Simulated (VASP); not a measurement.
Here is a VASP 6.6.1 calculation.

The input INCAR:

```
SYSTEM = MgSe
ALGO = Normal
EDIFF = 1E-6
ENCUT = 600
GGA = PS
GGA_COMPAT = .False.
ISIF = 2
ISMEAR = 0
LASPH = .True.
LCHARG = .True.
LELF = .True.
LREAL = .False.
LVHAR = .True.
LWAVE = .False.
NBANDS = 16
NELM = 120
PREC = Accurate
SIGMA = 0.05
```

Contents of KPOINTS:

```
k-points
0
Gamma
  6 6 4
  0 0 0
```

Contents of POSCAR:

```
MgSe
1.0
    4.1131937775      0.0000000000      0.0000000000
   -2.0565968888      3.5621303020      0.0000000000
    0.0000000000      0.0000000000      7.1400930784
Mg Se
2 2
Direct
    0.6666666667      0.3333333333      0.4681238471
    0.3333333333      0.6666666667      0.9681238471
    0.6666666667      0.3333333333      0.8773908112
    0.3333333333      0.6666666667      0.3773908112
```

Potentials or basis: VASP PAW PBE potentials, release 64 (Mg, Se).

Command:

```bash
$ cat potpaw_PBE.64/Mg/POTCAR potpaw_PBE.64/Se/POTCAR > POTCAR
$ mpirun -np 1 vasp_std > vasp.out
```

Estimate the band gap on the k mesh.

2.44 eV.

Estimate the pressure.

2.2 GPa.

Forces in eV/Å, atoms in the order of the input:
```
Mg   0.000  0.000  0.836
Mg   0.000  0.000  0.836
Se   0.000  0.000 -0.836
Se   0.000  0.000 -0.836
```

Caveat: the stress differs along the axes, from -4 to 5 GPa; the PAW data sets were made with another functional, which shifts forces and pressure a little.

Cost: the PBEsol single point behind this (4 atoms in its input) needed 23 s of wall time on one MPI rank of Intel Xeon 6975P-C (Granite Rapids). The host was shared with other jobs, which can slow a run.
